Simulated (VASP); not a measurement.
# Be7S (P-6m2) in VASP: further runs, part 2 of 2

VASP 6.6.1. Earlier steps stand in the parts before.

## (4) Relaxation of cell and atoms, PBE

This run uses another cell than the first one, of 11.75 Å³/atom.

INCAR reads:

```
PREC = Accurate
ENCUT = 600
EDIFF = 1E-7
ISMEAR = 0
SIGMA = 0.2
LREAL = False
LASPH = True
NELM = 120
ALGO = Normal
ISIF = 3
LWAVE = False
LCHARG = False
GGA = PE
IBRION = 2
NSW = 36
EDIFFG = -0.08
GGA_COMPAT = False
NELMIN = 4
```

KPOINTS reads:

```
Automatic mesh
0
Gamma
  4 4 4
```

POSCAR reads:

```
Be7S
1.0
    5.1199784400      0.0000000000      0.0000000000
   -2.5599892200      4.4340314000      0.0000000000
    0.0000000000      0.0000000000      4.1400490700
Be S
7 1
Direct
    0.1659236600      0.3318473300      0.0000000000
    0.1659236600      0.8340763400      0.0000000000
    0.6681526700      0.8340763400      0.0000000000
    0.9896346700      0.4948173400      0.5000000000
    0.5051826600      0.4948173400      0.5000000000
    0.5051826600      0.0103653300      0.5000000000
    0.0000000000      0.0000000000      0.5000000000
    0.6666666700      0.3333333300      0.0000000000
```

Potentials or basis: VASP PAW PBE potentials, release 64 (Be, S).

The run is started by

```sh
cat potpaw_PBE.64/Be/POTCAR potpaw_PBE.64/S/POTCAR > POTCAR
mpirun -np 1 vasp_std > vasp.out
```

OUTCAR:

```text
PREC = Accurate
   ENCUT = 600
   EDIFF = 1E-7
   ISMEAR = 0
   LREAL = False
   LASPH = True
   NELM = 120
   ISIF = 3
   GGA = PE
   IBRION = 2
   NSW = 36
   EDIFFG = -0.08
   NELMIN = 4

 ion  position               nearest neighbor table
   1  0.166  0.332  0.000-   8 2.56   8 2.56
   2  0.166  0.834  0.000-   8 2.56   8 2.56
   3  0.668  0.834  0.000-   8 2.56   8 2.56
   4  0.990  0.495  0.500-   8 2.52   8 2.52
   5  0.505  0.495  0.500-   8 2.52   8 2.52
   6  0.505  0.010  0.500-   8 2.52   8 2.52
   7  0.000  0.000  0.500-
   8  0.667  0.333  0.000-   4 2.52   4 2.52   6 2.52   6 2.52   5 2.52   5 2.52   1 2.56   3 2.56
                             2 2.56   2 2.56   1 2.56   3 2.56

  LATTYP: Found a hexagonal cell.
 ALAT       =     5.1199784400
 C/A-ratio  =     0.8086067390

  Lattice vectors:

 A1 = (   5.1199784400,   0.0000000000,   0.0000000000)
 A2 = (  -2.5599892200,   4.4340314000,   0.0000000000)
[... 197 lines left out ...]
     10       4.9034      2.00000
     11       7.2050      0.00000
     12       7.5565      0.00000
     13       7.5565      0.00000
     14       7.7167      0.00000
[... 490 lines left out ...]
--------------------------------------- Ionic step        8  -------------------------------------------

 number of electron      20.0000000 magnetization

 Free energy of the ion-electron system (eV)
  ---------------------------------------------------
  ext. energy  EPLUGINS =         0.00000000
  ---------------------------------------------------
  free energy    TOTEN  =       -28.14544253 eV

  energy without entropy =      -28.11890217  energy(sigma->0) =      -28.13217235

 E-fermi :   7.7840     XC(G=0): -10.5149

 val. band max:        7.5928796656   @ k =   0.0000   0.0000   0.5000
 cond. band min:       7.8250206531   @ k =   0.2500   0.2500   0.0000
 fundamental gap:      0.2321409875
 Fermi energy:         7.7839975323

 k-point     1 :       0.0000    0.0000    0.0000
  band No.  band energies     occupation
      1      -8.7783      2.00000
      2      -0.3121      2.00000
      3      -0.2204      2.00000
      4      -0.2204      2.00000
      5      -0.0705      2.00000
      6       3.1408      2.00000
      7       4.1236      2.00000
      8       4.1236      2.00000
      9       4.1894      2.00000
     10       6.7133      2.00000
     11       7.9044      0.39456
     12       9.7323      0.00000
     13       9.7323      0.00000
     14       9.7664      0.00000
[... 232 lines left out ...]
  FREE ENERGIE OF THE ION-ELECTRON SYSTEM (eV)
  ---------------------------------------------------
  free  energy   TOTEN  =       -28.1454425304 eV

  energy  without entropy=      -28.1189021738  energy(sigma->0) =      -28.13217235

 reached required accuracy - stopping structural energy minimisation
```

It took 2.1 min on 1 thread of Intel Xeon 8481C, shared host; peak memory 0.25 GiB.

What came out:

```
Free energy                           : -28.1454 eV
Relaxed volume                        : 9.41 Å³/atom
Relaxed cell                          : a = 4.487 Å, b = 4.487 Å, c = 4.317 Å, α = 90.00°, β = 90.00°, γ = 120.00°
Space group after relaxing (to 0.1 Å) : P-6m2 (No. 187)
Energy gained by relaxing             : 248.7 meV/atom
Ionic steps                           : 8
Pressure after relaxing               : -0.4 GPa
Largest force after relaxing          : 0.029 eV/Å
Band gap on the k mesh                : zero (bands 10 and 11 overlap by 2.93 eV)
```

Forces on the atoms (eV/Å):
```
Be   0.000  0.011  0.000
Be   0.009 -0.005  0.000
Be  -0.009 -0.005  0.000
Be   0.025  0.014  0.000
Be  -0.025  0.014  0.000
Be   0.000 -0.029  0.000
Be   0.000  0.000  0.000
S    0.000  0.000  0.000
```

Step by step:
```
step  energy change (eV)  largest force (eV/Å)  pressure (GPa)  volume (Å³)
   1              0.0000                0.5384          -15.95        93.99
   2             -1.3481                0.4186           -5.53        78.91
   3             -1.5600                0.3065            1.98        72.89
   4             -1.5672                0.2772            3.92        71.64
   5             -1.8799                0.0537            5.68        70.71
   6             -1.8925                0.1272            6.59        70.43
   7             -1.9886                0.0100            0.28        74.73
   8             -1.9896                0.0286           -0.39        75.28
```

Final structure:
```
CELL_PARAMETERS angstrom
4.48746 0.00000 0.00000
-2.24373 3.88626 0.00000
0.00000 0.00000 4.31680
ATOMIC_POSITIONS crystal
Be 0.16445 0.32890 0.00000
Be 0.16445 0.83555 0.00000
Be 0.67110 0.83555 0.00000
Be 0.00424 0.50212 0.50000
Be 0.49788 0.50212 0.50000
Be 0.49788 0.99576 0.50000
Be 0.00000 0.00000 0.50000
S 0.66667 0.33333 0.00000
```

Caveat: the k points lie up to 0.40 Å⁻¹ apart in the final cell, too coarse for converged energies and pressures of a metal; the volume moved by over 15 % at a fixed basis, so the end points are rough.

## (5) Relaxation of cell and atoms, PBE

This run uses another cell than the first one, of 12.39 Å³/atom.

INCAR reads:

```
  ALGO = Normal
  EDIFF = 1E-7
  EDIFFG = -0.08
  ENCUT = 600
  GGA = PE
  GGA_COMPAT = False
  IBRION = 2
  ISIF = 3
  ISMEAR = 0
  LASPH = True
  LCHARG = False
  LREAL = False
  LWAVE = False
  NELM = 120
  NELMIN = 4
  NSW = 36
  PREC = Accurate
  SIGMA = 0.2
```

KPOINTS reads:

```
k-points
0
Gamma
  4 4 4
```

POSCAR reads:

```
Be7S
1.0
    5.1843970200      0.0000000000      0.0000000000
   -2.5921985100      4.4898195200      0.0000000000
    0.0000000000      0.0000000000      4.2571725100
Be S
7 1
Direct
    0.0007110000      0.5003555000      0.0000000000
    0.4996445000      0.5003555000      0.0000000000
    0.4996445000      0.9992890000      0.0000000000
    0.1673700100      0.3347400100      0.5000000000
    0.1673700100      0.8326299900      0.5000000000
    0.6652599900      0.8326299900      0.5000000000
    0.6666666700      0.3333333300      0.5000000000
    0.0000000000      0.0000000000      0.0000000000
```

The run is started by

```sh
cat potpaw_PBE.64/Be/POTCAR potpaw_PBE.64/S/POTCAR > POTCAR
mpirun -np 1 vasp_std > vasp.out
```

Wall time 5.9 min (1 thread of Intel Xeon 8481C, shared host); peak memory 0.24 GiB.

It converged, with:

```
Free energy                           : -28.1466 eV
Relaxed volume                        : 9.41 Å³/atom
Relaxed cell                          : a = 4.485 Å, b = 4.485 Å, c = 4.320 Å, α = 90.00°, β = 90.00°, γ = 120.00°
Space group after relaxing (to 0.1 Å) : P-6m2 (No. 187)
Energy gained by relaxing             : 300.4 meV/atom
Ionic steps                           : 8
Pressure after relaxing               : -0.3 GPa
Largest force after relaxing          : 0.044 eV/Å
Band gap on the k mesh                : zero (bands 10 and 11 overlap by 2.92 eV)
```

Forces in eV/Å, atoms in the order of the input:
```
Be   0.026  0.015  0.000
Be  -0.026  0.015  0.000
Be   0.000 -0.030  0.000
Be   0.000  0.044  0.000
Be   0.038 -0.022  0.000
Be  -0.038 -0.022  0.000
Be   0.000  0.000  0.000
S    0.000  0.000  0.000
```

Stress tensor (GPa, compression positive):
```
-1.07  0.00  0.00
 0.00 -1.07  0.00
 0.00  0.00  1.22
```

Step by step:
```csv
step,energy change (eV),largest force (eV/Å),pressure (GPa),volume (Å³)
1,0.0000,0.3672,-18.06,99.09
2,-1.8019,0.1538,-7.20,80.35
3,-2.0420,0.1353,0.44,73.87
4,-2.0507,0.1276,2.50,72.48
5,-2.3074,0.2004,3.80,71.79
6,-2.3396,0.2085,5.01,71.42
7,-2.4026,0.0254,0.18,74.86
8,-2.4031,0.0437,-0.30,75.26
```

Final structure:
```
Be S
1.0
     4.48494    0.00000    0.00000
    -2.24247    3.88407    0.00000
     0.00000    0.00000    4.32018
Be S
7 1
Direct
  0.99526 0.49763 0.00000
  0.50237 0.49763 0.00000
  0.50237 0.00474 0.00000
  0.16866 0.33733 0.50000
  0.16866 0.83134 0.50000
  0.66267 0.83134 0.50000
  0.66667 0.33333 0.50000
  0.00000 0.00000 0.00000
```

Levels at points of the mesh, in eV from the Fermi level:
```tsv
k point	band 6	band 7	band 8	band 9	band 10	band 11	band 12	band 13	band 14	band 15
(0.00, 0.00, 0.00)	-4.64	-3.66	-3.66	-3.61	-1.07	0.12	1.95	1.95	1.98	1.98
(0.50, 0.00, 0.00)	-4.15	-4.07	-3.89	-2.12	-0.86	-0.32	0.32	0.36	1.10	1.52
(0.00, 0.00, 0.50)	-4.97	-3.91	-3.52	-3.52	-0.20	-0.19	-0.19	0.46	0.46	2.30
(0.50, 0.00, 0.50)	-5.53	-4.69	-4.05	-0.87	1.05	1.19	1.43	3.40	3.43	3.62
```

Caveat: the k points lie up to 0.40 Å⁻¹ apart in the final cell, too coarse for converged energies and pressures of a metal; the volume moved by over 15 % at a fixed basis, so the end points are rough; the relaxation stopped at a loose force limit of 0.08 eV/Å, so its end isn't a converged minimum.

## (6) Overview

```csv
cell,k mesh,gap on the mesh (eV),pressure (GPa),relaxed volume (Å³/atom),largest force (eV/Å)
"relaxed from a = 5.018, b = 5.018, c = 4.218 Å, angles 90.0, 90.0, 120.0°, 8 atoms, atomic positions A",4 × 4 × 4,none,0.1,9.38,0.04
"relaxed from a = 3.782, b = 3.782, c = 5.947 Å, angles 90.0, 90.0, 120.0°, 8 atoms, atomic positions B",5 × 5 × 3,none,-0.1,11.81,0.03
"relaxed from a = 5.120, b = 5.120, c = 4.140 Å, angles 90.0, 90.0, 120.0°, 8 atoms, atomic positions C",4 × 4 × 4,none,-0.4,9.41,0.03
"relaxed from a = 5.184, b = 5.184, c = 4.257 Å, angles 90.0, 90.0, 120.0°, 8 atoms, atomic positions D",4 × 4 × 4,none,-0.3,9.41,0.04
```

Alike in all rows: task relaxation of cell and atoms; level PBE; potentials or basis VASP PAW PBE potentials, release 64 (Be, S); no spin polarisation; cutoff (eV) 600; smearing gaussian 0.2 eV.

Caveats: all runs use coarse meshes; the volume moved by over 15 % at a fixed basis, so the end points are rough; the relaxation stopped at a loose force limit of 0.08 eV/Å, so its end isn't a converged minimum (at least some runs).

Total energies depend on the potentials used, so only differences within one code and one set of settings carry meaning.

The gap in the log of VASP goes by the Fermi energy; the results here count the filled bands.